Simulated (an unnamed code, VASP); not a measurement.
**WSe2: VASP beside the unnamed code**

```
Se W
1.0
     3.28549    0.00000    0.00000
    -1.64275    2.84532    0.00000
     0.00000    0.00000   24.23865
Se W
4 2
Direct
  0.33333 0.66667 0.18565
  0.33333 0.66667 0.32466
  0.33333 0.66667 0.45173
  0.33333 0.66667 0.59074
  0.66667 0.33333 0.25516
  0.00000 0.00000 0.52123
```

Alike in both runs: task single point; functional PBE; dispersion D3(BJ); k mesh 9 × 9 × 1; occupations gaussian, width 0.05 eV; no spin polarisation.

|  | VASP | unnamed code |
| --- | --- | --- |
| version | VASP 6.6.1 | unnamed code |
| potentials or method | VASP PAW PBE potentials, release 64 (Se, W_sv) | scalar-relativistic, plane waves, PAW |
| plane-wave cutoff (eV) | 520 | 420 |
| valence electrons in the cell | 52 | 92 |

|  | VASP | unnamed code | unnamed code less VASP |
| --- | --- | --- | --- |
| gap on the k mesh at the Fermi level (eV) | 1.21 | 1.22 | +0.004 |
| least direct gap on the mesh (eV) | 1.68 | 1.68 | +0.004 |
| rms of the force components (eV/Å) | 0.174 | 0.189 | +0.0152 |

VASP's potentials hold 52 valence electrons a cell and the unnamed code's 92, so a difference there can come from the potentials and not from the codes.

Spin-orbit coupling is off throughout.

How long it took:

|  | VASP | unnamed code |
| --- | --- | --- |
| wall time | not given | 19 s |
| run on | 1 core | 2 threads |
| processor | Intel Xeon 6975P-C (Granite Rapids) | Arm Neoverse N1 |
| launch command | `mpirun -np 1 vasp_std > vasp.out` | `dft run input.yaml --threads 2 --pin off --max-ram 6144MiB --backend cpu --events-out ev --progress --plain --runs-dir out` |

Each time is that of a single run on a shared host, so it is rough. A run may also have computed things that aren't shown. The unnamed code was a development build. These times show the scale of the cost.
